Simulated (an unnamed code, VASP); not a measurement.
# One calculation of Pt, two programs

File INCAR:

```
  ALGO = Fast
  EDIFF = 1E-6
  ENCUT = 520
  GGA = CA
  ISIF = 2
  ISMEAR = 0
  LASPH = T
  LCHARG = F
  LREAL = F
  LWAVE = F
  NBANDS = 11
  NELM = 80
  PREC = Accurate
  SIGMA = 0.15
```

File KPOINTS:

```
k-points
0
Gamma
  22 22 22
```

Contents of POSCAR:

```
Pt
1.0
    0.0000000000      2.2432756526      1.5247544611
    2.2432756526      0.0000000000      1.5247544611
    2.2432756526      2.2432756526      0.0000000000
Pt
1
Direct
    0.0000000000      0.0000000000      0.0000000000
```

Input for the unnamed code:

```yaml
crystal:
  lattice:
    - [0.0, 2.2432756526, 1.5247544611]
    - [2.2432756526, 0.0, 1.5247544611]
    - [2.2432756526, 2.2432756526, 0.0]
  atoms:
    - { symbol: Pt, position: [0.0, 0.0, 0.0] }
basis:
  ecutwfc: 420
kpoints:
  mp_grid: { grid: [22, 22, 22] }
hamiltonian:
  xc: lda
  pseudopotentials: { kind: paw, paw: { folder: soft_1 } }
scf:
  occupations: { method: gaussian, width: 0.15 }
output:
  forces: true
  stress: true
  eigenvalues: true
```

Alike in both runs: task single point; functional LDA; k mesh 22 × 22 × 22; occupations gaussian, width 0.15 eV; no spin polarisation.

```csv
,VASP,unnamed code
version,VASP 6.6.1,unnamed code
potentials or method,"VASP PAW LDA potentials, release 64 (Pt), cutoff 520 eV","scalar-relativistic, plane waves, PAW"
valence electrons in the cell,10,18
```

The unnamed code gave:

| Quantity | Value |
| --- | --- |
| gap on the k mesh at the Fermi level (eV) | none |
| pressure (GPa) | -7.8 |
| traceless stress, the component that is largest in VASP (GPa) | -3.00 |

Task: What did VASP give for the same quantities?

Result: gap on the k mesh at the Fermi level (eV): none; pressure (GPa): -7.1; traceless stress, the component that is largest in VASP (GPa): -2.94.

LDA's correlation is that of Perdew and Zunger in VASP and of Perdew and Wang (1992) in the unnamed code. A gap of «none» marks a metal or a gap that the smearing closes. VASP's potentials hold 10 valence electrons a cell and the unnamed code's 18, so a difference there can come from the potentials and not from the codes.

Neither program's run includes spin-orbit coupling.

How long it took:

- unnamed code: 5.2 s of wall time on 1 thread of an Intel Xeon 6975P-C (Granite Rapids), started by `dft run input.yaml --threads 1 --pin off --max-ram 2048MiB --backend cpu --events-out ev --progress --plain --runs-dir out`.

Each run was timed once on a host shared with other jobs, which can slow it. A run may also have computed things that aren't shown. The unnamed code was a development build.
